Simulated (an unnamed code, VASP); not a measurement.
**RbNa2: VASP beside the unnamed code**

```xyz
6
Lattice="5.0180 0.0000 0.0000 0.0000 5.0180 0.0000 0.0000 0.0000 13.7741" Properties=species:S:1:pos:R:3 pbc="T T T"
Rb    0.0000    0.0000    0.0000
Rb    2.5090    2.5090    6.8871
Na    0.0000    2.5090    3.4431
Na    0.0000    2.5090   10.3301
Na    2.5090    0.0000    3.4440
Na    2.5090    0.0000   10.3311
```

Change from the starting cell: species swapped into the ZnCl2 type (P4_2/nmc, No. 137).

Alike in both runs: functional PBE; k mesh 4 × 4 × 2; occupations gaussian, width 0.1 eV; no spin polarisation.

The unnamed code relaxed the structure, and its values are those at the end. VASP's run is a single point on that final structure, the one shown.

|  | VASP | unnamed code |
| --- | --- | --- |
| version | VASP 6.6.1 | unnamed code |
| potentials or method | VASP PAW PBE potentials, release 64 (Rb_sv, Na_pv) | scalar-relativistic, plane waves, PAW |
| plane-wave cutoff (eV) | 520 | 420 |
| valence electrons in the cell | 46 | 54 |

```csv
,VASP,unnamed code,unnamed code less VASP
gap on the k mesh at the Fermi level (eV),none,none,-
pressure (GPa),0.0,0.0,0.00
```

A gap of «none» marks a metal or a gap that the smearing closes. VASP's potentials hold 46 valence electrons a cell and the unnamed code's 54, so a difference there can come from the potentials and not from the codes.

How long it took:

|  | VASP | unnamed code |
| --- | --- | --- |
| wall time | not given | 131 s |
| run on | 1 core | 1 thread |
| processor | Intel Xeon 6975P-C (Granite Rapids) | Arm Neoverse N1 |
| launch command | `mpirun -np 1 vasp_std > vasp.out` | `dft run input.yaml --threads 1 --pin off --max-ram 2560MiB --backend cpu --events-out ev --progress --plain --runs-dir out` |

Each run was timed once on a shared host, so it is rough. The unnamed code's time covers its whole relaxation, of 14 steps. The unnamed code was a development build. These times show the scale of the cost.
